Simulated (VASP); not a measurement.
# Lu5Ta3 (P4/mmm) in VASP: a series of runs

The runs below take Lu5Ta3 through single point, relaxation of cell and atoms, with PBE.

All numbers are computed with VASP 6.6.1; they aren't measurements. Logs are shortened: lines on timing, memory, paths and dates and some standing lists are left out, and cuts for length are marked.

### Step 1. The cell of the first run

The structure is tetragonal, space group P4/mmm (No. 123). The conventional cell has a = 4.470 Å, b = 4.470 Å, c = 9.407 Å, α = 90.00°, β = 90.00°, γ = 90.00°. Within 4.2 Å of Lu (site symmetry 2mm) lie 6 Lu at 3.16 to 3.31 Å and 6 Ta at 3.18 to 3.31 Å. Lu (site symmetry 4/mmm) has 4 Ta at 3.16 Å and 8 Lu at 3.31 Å within 4.2 Å. Within 4.2 Å of Ta (site symmetry 4/mmm) lie 4 Ta at 3.16 Å and 8 Lu at 3.18 Å. Ta (site symmetry 4/mmm) has 12 Lu at 3.16 to 3.31 Å within 4.2 Å. Within 4.2 Å of Ta (site symmetry 4/mmm) lie 4 Ta at 3.16 Å and 8 Lu at 3.18 Å.

The cell was generated, and may not be a known phase.

### Step 2. Single point, PBE

INCAR reads:

```
PREC = Accurate
ENCUT = 520
EDIFF = 1E-7
ISMEAR = 0
SIGMA = 0.1
LREAL = False
LASPH = True
NELM = 100
ALGO = Normal
ISIF = 2
LWAVE = False
LCHARG = False
GGA = PE
NBANDS = 89
```

KPOINTS reads:

```
Automatic mesh
0
Gamma
  4 4 2
```

POSCAR reads:

```
Lu5Ta3
1.0
    4.4697827599      0.0000000000      0.0000000000
    0.0000000000      4.4697827599      0.0000000000
    0.0000000000      0.0000000000      9.4066391771
Lu Ta
5 3
Direct
    0.0000000000      0.5000000000      0.2594478083
    0.0000000000      0.5000000000      0.7405521917
    0.5000000000      0.0000000000      0.2594478083
    0.5000000000      0.0000000000      0.7405521917
    0.0000000000      0.0000000000      0.0000000000
    0.0000000000      0.0000000000      0.5000000000
    0.5000000000      0.5000000000      0.0000000000
    0.5000000000      0.5000000000      0.5000000000
```

Potentials or basis: VASP PAW PBE potentials, release 64 (Lu, Ta_pv).

Launch:

```sh
> cat potpaw_PBE.64/Lu/POTCAR potpaw_PBE.64/Ta_pv/POTCAR > POTCAR
> mpirun -np 1 vasp_std > vasp.out
```

OUTCAR:

```text
PREC = Accurate
   ENCUT = 520
   EDIFF = 1E-7
   ISMEAR = 0
   LREAL = False
   LASPH = True
   NELM = 100
   ISIF = 2
   GGA = PE

 ion  position               nearest neighbor table
   1  0.000  0.500  0.259-   3 3.16   3 3.16   3 3.16   3 3.16   6 3.18   8 3.18   8 3.18   6 3.18
                             7 3.31   7 3.31   5 3.31   5 3.31
   2  0.000  0.500  0.741-   4 3.16   4 3.16   4 3.16   4 3.16   6 3.18   8 3.18   8 3.18   6 3.18
                             7 3.31   7 3.31   5 3.31   5 3.31
   3  0.500  0.000  0.259-   1 3.16   1 3.16   1 3.16   1 3.16   8 3.18   8 3.18   6 3.18   6 3.18
                             7 3.31   5 3.31   7 3.31   5 3.31
   4  0.500  0.000  0.741-   2 3.16   2 3.16   2 3.16   2 3.16   8 3.18   8 3.18   6 3.18   6 3.18
                             7 3.31   5 3.31   7 3.31   5 3.31
   5  0.000  0.000  0.000-   7 3.16   7 3.16   7 3.16   7 3.16   1 3.31   1 3.31   2 3.31   2 3.31
                             3 3.31   4 3.31   3 3.31   4 3.31
   6  0.000  0.000  0.500-   8 3.16   8 3.16   8 3.16   8 3.16   1 3.18   1 3.18   2 3.18   2 3.18
                             3 3.18   4 3.18   3 3.18   4 3.18
   7  0.500  0.500  0.000-   5 3.16   5 3.16   5 3.16   5 3.16   1 3.31   3 3.31   4 3.31   2 3.31
                             1 3.31   2 3.31   3 3.31   4 3.31
   8  0.500  0.500  0.500-   6 3.16   6 3.16   6 3.16   6 3.16   1 3.18   3 3.18   4 3.18   2 3.18
                             1 3.18   2 3.18   3 3.18   4 3.18

  LATTYP: Found a simple tetragonal cell.
 ALAT       =     4.4697827599
 C/A-ratio  =     2.1044958295

  Lattice vectors:

 A1 = (   4.4697827599,   0.0000000000,   0.0000000000)
 A2 = (   0.0000000000,   4.4697827599,   0.0000000000)
 A3 = (   0.0000000000,   0.0000000000,   9.4066391771)

Analysis of symmetry for initial positions (statically):
=====================================================================
 Subroutine PRICEL returns:
 Original cell was already a primitive cell.

 Routine SETGRP: Setting up the symmetry group for a
 simple tetragonal supercell.

 Subroutine GETGRP returns: Found 16 space group operations
 (whereof 16 operations were pure point group operations)
 out of a pool of 16 trial point group operations.

The static configuration has the point symmetry D_4h.

Analysis of symmetry for dynamics (positions and initial velocities):
=====================================================================
 Subroutine PRICEL returns:
 Original cell was already a primitive cell.

 Routine SETGRP: Setting up the symmetry group for a
 simple tetragonal supercell.

 Subroutine GETGRP returns: Found 16 space group operations
 (whereof 16 operations were pure point group operations)
 out of a pool of 16 trial point group operations.

The dynamic configuration has the point symmetry D_4h.

 Subroutine INISYM returns: Found 16 space group operations
 (whereof 16 operations are pure point group operations),
 and found     1 'primitive' translations

----------------------------------------------------------------------------------------

                                     Primitive cell

  volume of cell :     187.9348

  direct lattice vectors                    reciprocal lattice vectors
     4.469782760  0.000000000  0.000000000     0.223724519  0.000000000  0.000000000
     0.000000000  4.469782760  0.000000000     0.000000000  0.223724519  0.000000000
     0.000000000  0.000000000  9.406639177     0.000000000  0.000000000  0.106307894

  length of vectors
     4.469782760  4.469782760  9.406639177     0.223724519  0.223724519  0.106307894

  position of ions in fractional coordinates (direct lattice)
     0.000000000  0.500000000  0.259447808
     0.000000000  0.500000000  0.740552192
     0.500000000  0.000000000  0.259447808
     0.500000000  0.000000000  0.740552192
     0.000000000  0.000000000  0.000000000
     0.000000000  0.000000000  0.500000000
     0.500000000  0.500000000  0.000000000
     0.500000000  0.500000000  0.500000000

  ion indices of the primitive-cell ions
   primitive index   ion index
                 1           1
                 2           2
                 3           3
                 4           4
                 5           5
                 6           6
                 7           7
                 8           8

----------------------------------------------------------------------------------------

 KPOINTS: Automatic mesh

Automatic generation of k-mesh.
 Grid dimensions read from file:
 generate k-points for:    4    4    2

 Generating k-lattice:

  Cartesian coordinates                     Fractional coordinates (reciprocal lattice)
     0.055931130  0.000000000  0.000000000     0.250000000  0.000000000  0.000000000
     0.000000000  0.055931130  0.000000000     0.000000000  0.250000000  0.000000000
     0.000000000  0.000000000  0.053153947     0.000000000  0.000000000  0.500000000

  Length of vectors
     0.055931130  0.055931130  0.053153947

  Shift w.r.t. Gamma in fractional coordinates (k-lattice)
     0.000000000  0.000000000  0.000000000

 Subroutine IBZKPT returns following result:
 ===========================================

 Found     12 irreducible k-points:

 Following reciprocal coordinates:
            Coordinates               Weight
  0.000000  0.000000  0.000000      1.000000
  0.250000  0.000000  0.000000      4.000000
  0.500000  0.000000  0.000000      2.000000
  0.250000  0.250000  0.000000      4.000000
  0.500000  0.250000  0.000000      4.000000
  0.500000  0.500000  0.000000      1.000000
  0.000000  0.000000  0.500000      1.000000
  0.250000  0.000000  0.500000      4.000000
  0.500000  0.000000  0.500000      2.000000
  0.250000  0.250000  0.500000      4.000000
  0.500000  0.250000  0.500000      4.000000
  0.500000  0.500000  0.500000      1.000000
   k-points           NKPTS =     12   k-points in BZ     NKDIM =     12   number of bands    NBANDS=     89
   number of dos      NEDOS =    301   number of ions     NIONS =      8
   total plane-waves  NPLWV =  90720
   dimension x,y,z NGX =    36 NGY =   36 NGZ =   70
   dimension x,y,z NGXF=    72 NGYF=   72 NGZF=  140
   ions per type =               5   3
   NGX,Y,Z   is equivalent  to a cutoff of  13.39, 13.39, 12.37 a.u.
   NGXF,Y,Z  is equivalent  to a cutoff of  26.78, 26.78, 24.74 a.u.
 SYSTEM =  unknown system
   PREC   = accura    normal or accurate (medium, high low for compatibility)
   ISTART =      0    job   : 0-new  1-cont  2-samecut
   ICHARG =      2    charge: 1-file 2-atom 10-const
   ISPIN  =      1    spin polarized calculation?
   LNONCOLLINEAR =      F non collinear calculations
   LSORBIT =      F    spin-orbit coupling
   LASPH  =      T    aspherical Exc in radial PAW
   ENCUT  =  520.0 eV  38.22 Ry    6.18 a.u.   8.31  8.31 17.49*2*pi/ulx,y,z
   NELM   =    100;   NELMIN=  2; NELMDL= -5     # of ELM steps
   EDIFF  = 0.1E-06   stopping-criterion for ELM
   LREAL  =      F    real-space projection
   EDIFFG = 0.1E-05   stopping-criterion for IOM
   NSW    =      0    number of steps for IOM
   IBRION =     -1    ionic relax: 0-MD 1-quasi-New 2-CG
   NFREE  =      0    steps in history (QN), initial steepest desc. (CG)
   ISIF   =      2    stress and relaxation
   ISYM   =      2    0-nonsym 1-usesym 2-fastsym
   POTIM  = 0.5000    time-step for ionic-motion
   TEBEG  =    0.0;   TEEND  =   0.0 temperature during run
   PSTRESS=    0.0 pullay stress
   NELECT =     158.0000    total number of electrons
   NUPDOWN=      -1.0000    fix difference up-down
   EMIN   =  10.00;   EMAX   =-10.00  energy-range for DOS
   EFERMI =   0.00;   METHOD = LEGACY
   ISMEAR =     0;   SIGMA  =   0.10  broadening in eV -4-tet -1-fermi 0-gaus
   EFERMI_NEDOS =   21; number of points for ismear=-14 and -15
   IALGO  =     38    algorithm
   IMIX   =      4    mixing-type and parameters
     AMIX     =   0.40;   BMIX     =  1.00
     AMIX_MAG =   1.60;   BMIX_MAG =  1.00
  volume/ion in A,a.u.               =      23.49       158.53
  Fermi-wavevector in a.u.,A,eV,Ry     =   1.545105  2.919826 32.481875  2.387350
  Thomas-Fermi vector in A             =   2.650531
   LORBIT       =      0    0 simple, 1 ext, 2 COOP (PROOUT), +10 PAW based schemes
   GGA     = PE    functional components
   LHFCALC =     F    Hartree Fock is set to
   AEXX    =    0.0000 exact exchange contribution
   IVDW    =     0    specifies the selected vdW correction
   LEPSILON=     F    determine dielectric tensor
   LRPA    =     F    only Hartree local field effects (RPA)
 non-spin polarized calculation
 Gauss-broadening in eV      SIGMA  =   0.10
  energy-cutoff  :      520.00
  volume of cell :      187.93
 maximum number of plane-waves:      5095
 NGX is ok and might be reduce to    36

 number of electron     157.9999941 magnetization

 Free energy of the ion-electron system (eV)
  ---------------------------------------------------
  ext. energy  EPLUGINS =         0.00000000
  ---------------------------------------------------
  free energy    TOTEN  =       -55.26040219 eV

  energy without entropy =      -55.21348562  energy(sigma->0) =      -55.23694391

 E-fermi :   3.4194     XC(G=0): -11.5710

 val. band max:        3.4154283626   @ k =   0.5000   0.0000   0.0000
 cond. band min:       3.4288663508   @ k =   0.2500   0.2500   0.0000
 fundamental gap:      0.0134379882
 Fermi energy:         3.4193669254

 k-point     1 :       0.0000    0.0000    0.0000
  band No.  band energies     occupation
      1     -52.3411      2.00000
      2     -52.3272      2.00000
      3     -52.3042      2.00000
      4     -52.2628      2.00000
      5     -52.2627      2.00000
      6     -31.0765      2.00000
[... 81 lines left out ...]
     88       5.9014      0.00000
     89       6.2991      0.00000

 k-point     2 :       0.2500    0.0000    0.0000
  band No.  band energies     occupation
      1     -52.3332      2.00000
      2     -52.3177      2.00000
      3     -52.3027      2.00000
      4     -52.2721      2.00000
      5     -52.2720      2.00000
      6     -31.0414      2.00000
[... 919 lines left out ...]
      6     -31.1121      2.00000
[... 81 lines left out ...]
     88       4.6042      0.00000
     89       4.8400      0.00000

------------------------ aborting loop because EDIFF is reached ----------------------------------------

  FORCE on cell =-STRESS in cart. coord.  units (eV):
  Direction    XX          YY          ZZ          XY          YZ          ZX
  --------------------------------------------------------------------------------------
  -------------------------------------------------------------------------------------
  Total        0.3451119      0.3451119      0.2656230      0.0000000      0.0000000      0.0000000
  in kB        2.9421393      2.9421393      2.2644827      0.0000000      0.0000000      0.0000000
  external PRESSURE =       2.7162538 kB  Pullay stress =       0.0000000 kB

 VOLUME and BASIS-vectors are now :
 -----------------------------------------------------------------------------
  energy-cutoff  :      520.00
  volume of cell :      187.93
      direct lattice vectors                 reciprocal lattice vectors
     4.469782760  0.000000000  0.000000000     0.223724519  0.000000000  0.000000000
     0.000000000  4.469782760  0.000000000     0.000000000  0.223724519  0.000000000
     0.000000000  0.000000000  9.406639177     0.000000000  0.000000000  0.106307894

 POSITION                                       TOTAL-FORCE (eV/Angst)
 -----------------------------------------------------------------------------------
      0.00000      2.23489      2.44053        -0.000000      0.000000     -0.004407
      0.00000      2.23489      6.96611         0.000000      0.000000      0.004407
      2.23489      0.00000      2.44053         0.000000     -0.000000     -0.004407
      2.23489      0.00000      6.96611        -0.000000     -0.000000      0.004407
      0.00000      0.00000      0.00000        -0.000000      0.000000      0.000000
      0.00000      0.00000      4.70332        -0.000000      0.000000      0.000000
      2.23489      2.23489      0.00000        -0.000000      0.000000      0.000000
      2.23489      2.23489      4.70332        -0.000000      0.000000      0.000000
 -----------------------------------------------------------------------------------
    total drift:                                0.000000      0.000000      0.000000

  FREE ENERGIE OF THE ION-ELECTRON SYSTEM (eV)
  ---------------------------------------------------
  free  energy   TOTEN  =       -55.2604021945 eV

  energy  without entropy=      -55.2134856165  energy(sigma->0) =      -55.23694391
```

Wall time 2.7 min (1 thread of Intel Xeon 6975P-C (Granite Rapids), shared host); peak memory 0.36 GiB.

Results:

```
Free energy            : -55.2604 eV
Pressure               : 0.3 GPa
Largest force          : 0.004 eV/Å
Band gap on the k mesh : zero (bands 79 and 80 overlap by 1.26 eV)
```

Forces in eV/Å, atoms in the order of the input:
```
Lu   0.000  0.000 -0.004
Lu   0.000  0.000  0.004
Lu   0.000  0.000 -0.004
Lu   0.000  0.000  0.004
Lu   0.000  0.000  0.000
Ta   0.000  0.000  0.000
Ta   0.000  0.000  0.000
Ta   0.000  0.000  0.000
```

Caveat: spin-orbit coupling is left out, which moves the levels of the heavy elements.

### Step 3. Relaxation of cell and atoms, PBE

This run uses another cell than the first one, of 21.94 Å³/atom.

INCAR reads:

```
SYSTEM = Lu5Ta3
PREC     = Accurate       ! precision mode
ENCUT    = 600            ! plane-wave cutoff, eV
EDIFF    = 1E-6           ! SCF threshold, eV
ISMEAR   = 0              ! smearing method
SIGMA    = 0.1            ! smearing width, eV
LREAL    = .FALSE.        ! projectors in reciprocal space
LASPH    = .TRUE.         ! aspherical terms in the spheres
NELM     = 100            ! most SCF steps
ALGO     = Normal         ! electronic algorithm
ISIF     = 3              ! what is computed and relaxed
LWAVE    = .FALSE.        ! write WAVECAR
LCHARG   = .FALSE.        ! write CHGCAR
GGA      = PE             ! functional
IBRION   = 2              ! ionic algorithm
NSW      = 90             ! ionic steps
EDIFFG   = -0.04          ! ionic threshold
```

KPOINTS reads:

```
Automatic mesh
0
G
  4 4 2
  0 0 0
```

POSCAR reads:

```
Lu5Ta3
1.0
    4.3465650000      0.0000000000      0.0000000000
    0.0000000000      4.3465650000      0.0000000000
    0.0000000000      0.0000000000      9.2903839400
Lu Ta
5 3
Direct
    0.0000000000      0.5000000000      0.2504879800
    0.0000000000      0.5000000000      0.7495120200
    0.5000000000      0.0000000000      0.2504879800
    0.5000000000      0.0000000000      0.7495120200
    0.0000000000      0.0000000000      0.0000000000
    0.0000000000      0.0000000000      0.5000000000
    0.5000000000      0.5000000000      0.0000000000
    0.5000000000      0.5000000000      0.5000000000
```

Potentials or basis: VASP PAW PBE potentials, release 64 (Lu, Ta_pv).

Launch:

```sh
> cat potpaw_PBE.64/Lu/POTCAR potpaw_PBE.64/Ta_pv/POTCAR > POTCAR
> mpirun -np 1 vasp_std > vasp.out
```

It took 20 min on 1 thread of Intel Xeon 6975P-C (Granite Rapids), shared host; peak memory 0.46 GiB.

The run converged. Its results:

| Item | Value |
| --- | --- |
| Free energy | -55.2612 eV |
| Relaxed volume | 23.60 Å³/atom |
| Relaxed cell | a = 4.488 Å, b = 4.488 Å, c = 9.371 Å, α = 90.00°, β = 90.00°, γ = 90.00° |
| Space group after relaxing (to 0.1 Å) | P4/mmm (No. 123) |
| Energy gained by relaxing | 41.0 meV/atom |
| Ionic steps | 8 |
| Pressure after relaxing | 0.0 GPa |
| Largest force after relaxing | 0.033 eV/Å |
| Band gap on the k mesh | zero (bands 79 and 80 overlap by 1.31 eV) |

Forces on the atoms (eV/Å):
```
Lu   0.000  0.000  0.033
Lu   0.000  0.000 -0.033
Lu   0.000  0.000  0.033
Lu   0.000  0.000 -0.033
Lu   0.000  0.000  0.000
Ta   0.000  0.000  0.000
Ta   0.000  0.000  0.000
Ta   0.000  0.000  0.000
```

Stress tensor (GPa, compression positive):
```
-0.17  0.00  0.00
 0.00 -0.17  0.00
 0.00  0.00  0.20
```

The path:
```
step  energy change (eV)  largest force (eV/Å)  pressure (GPa)  volume (Å³)
   1              0.0000                0.5512            6.11       175.52
   2             -0.1624                0.4293           -3.70       197.63
   3             -0.2584                0.4671           -0.29       188.81
   4             -0.2583                0.4658           -0.45       189.08
   5             -0.3007                0.3072           -0.36       188.95
   6             -0.3252                0.0514            0.01       188.74
   7             -0.3252                0.0583            0.01       188.74
   8             -0.3281                0.0329           -0.04       188.76
```

Final structure:
```cif
data_structure
_symmetry_space_group_name_H-M 'P 1'
_symmetry_Int_Tables_number 1
_cell_length_a 4.4881
_cell_length_b 4.4881
_cell_length_c 9.3710
_cell_angle_alpha 90.000
_cell_angle_beta 90.000
_cell_angle_gamma 90.000
_cell_volume 188.76
loop_
_atom_site_label
_atom_site_type_symbol
_atom_site_fract_x
_atom_site_fract_y
_atom_site_fract_z
_atom_site_occupancy
Lu1 Lu 0.00000 0.50000 0.25881 1
Lu2 Lu 0.00000 0.50000 0.74119 1
Lu3 Lu 0.50000 0.00000 0.25881 1
Lu4 Lu 0.50000 0.00000 0.74119 1
Lu5 Lu 0.00000 0.00000 0.00000 1
Ta1 Ta 0.00000 0.00000 0.50000 1
Ta2 Ta 0.50000 0.50000 0.00000 1
Ta3 Ta 0.50000 0.50000 0.50000 1
```

Levels at points of the mesh, in eV from the Fermi level:
| k point | band 76 | band 77 | band 78 | band 79 | band 80 | band 81 |
| --- | --- | --- | --- | --- | --- | --- |
| (0.00, 0.00, 0.00) | -0.83 | -0.39 | -0.39 | 0.23 | 0.23 | 0.23 |
| (0.50, 0.00, 0.00) | -0.51 | -0.47 | -0.33 | -0.19 | -0.11 | -0.02 |
| (0.50, 0.50, 0.00) | -0.34 | 0.05 | 0.20 | 0.47 | 0.63 | 0.63 |
| (0.00, 0.00, 0.50) | -1.14 | -1.14 | -1.11 | 0.81 | 0.93 | 0.99 |
| (0.50, 0.00, 0.50) | -0.56 | -0.54 | -0.53 | -0.52 | -0.50 | -0.20 |
| (0.50, 0.50, 0.50) | -0.01 | 0.07 | 0.07 | 0.07 | 0.40 | 0.54 |

Caveat: the k points lie up to 0.35 Å⁻¹ apart in the final cell, too coarse for converged energies and pressures of a metal; spin-orbit coupling is left out, which moves the levels of the heavy elements.
